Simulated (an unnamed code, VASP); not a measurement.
# One calculation of CdBiO4, two programs

INCAR

```
  PREC = Accurate
  ENCUT = 600
  EDIFF = 1E-6
  ISMEAR = 0
  SIGMA = 0.1
  LREAL = False
  LASPH = True
  NELM = 100
  ALGO = Fast
  ISIF = 3
  LWAVE = False
  LCHARG = False
  GGA = PE
  IBRION = 2
  NSW = 90
  EDIFFG = -0.04
```

Contents of KPOINTS:

```
regular mesh
0
Gamma
  6 6 2
```

The input POSCAR:

```
CdBiO4
1.0
    3.0058812500      0.0000000000      0.0000000000
    0.0000000000      3.0058812500      0.0000000000
    0.0000000000      0.0000000000     10.5127610000
Cd Bi O
1 1 4
Direct
    0.0000000000      0.0000000000      0.0000000000
    0.5000000000      0.5000000000      0.5000000000
    0.5000000000      0.5000000000      0.1703388400
    0.0000000000      0.0000000000      0.6526067300
    0.0000000000      0.0000000000      0.3473932700
    0.5000000000      0.5000000000      0.8296611600
```

Input for the unnamed code:

```yaml
crystal:
  lattice:
    - [3.00588125, 0.0, 0.0]
    - [0.0, 3.00588125, 0.0]
    - [0.0, 0.0, 10.512761]
  atoms:
    - { symbol: Cd, position: [0.0, 0.0, 0.0] }
    - { symbol: Bi, position: [0.5, 0.5, 0.5] }
    - { symbol: O, position: [0.5, 0.5, 0.17033884] }
    - { symbol: O, position: [0.0, 0.0, 0.65260673] }
    - { symbol: O, position: [0.0, 0.0, 0.34739327] }
    - { symbol: O, position: [0.5, 0.5, 0.82966116] }
basis:
  ecutwfc: 420
kpoints:
  mp_grid: { grid: [6, 6, 2] }
hamiltonian:
  xc: pbe
scf:
  occupations: { method: gaussian, width: 0.1 }
  lower_state_search: "off"
output:
  forces: true
  stress: true
  eigenvalues: true
relax:
  adjacent_minimum: "off"
  f_tol: 0.04
  max_steps: 70
  cell: { stress_tol: 0.4 }
```

Change from the starting cell: species swapped into the Hf4AgPd type (P4/mmm, No. 123).

Alike in both runs: task relaxation of cell and atoms; functional PBE; k mesh 6 × 6 × 2; occupations gaussian, width 0.1 eV; no spin polarisation.

|  | VASP | unnamed code |
| --- | --- | --- |
| version | VASP 6.6.1 | unnamed code |
| potentials or method | VASP PAW PBE potentials, release 64 (Cd, Bi_d, O) | scalar-relativistic, plane waves, PAW |
| plane-wave cutoff (eV) | 600 | 420 |
| valence electrons in the cell | 51 | 59 |

|  | VASP | unnamed code | unnamed code less VASP |
| --- | --- | --- | --- |
| gap on the k mesh at the Fermi level, each at its own relaxed structure (eV) | none | none | - |
| relaxed volume (Å³/atom) | 12.99 | 12.98 | -0.007 |
| relaxed length of the cell vector where the two differ most in proportion (Å) | 6.952 | 6.922 | -0.0301 |

A gap of «none» marks a metal or a gap that the smearing closes. VASP's potentials hold 51 valence electrons a cell and the unnamed code's 59, so a difference there can come from the potentials and not from the codes.

Spin-orbit coupling is off throughout. Noted on VASP's run: the volume moved by over 15 %.

Run times:

- unnamed code: 82 s of wall time on 1 thread of an Arm Neoverse V2, started by `dft run input.yaml --threads 1 --pin off --max-ram 2560MiB --backend cpu --events-out ev --progress --plain --runs-dir out`.

Each time is that of a single run on a shared host, so it is rough. The unnamed code's time covers its whole relaxation, of 18 steps. The unnamed code was a development build. These times show the scale of the cost.
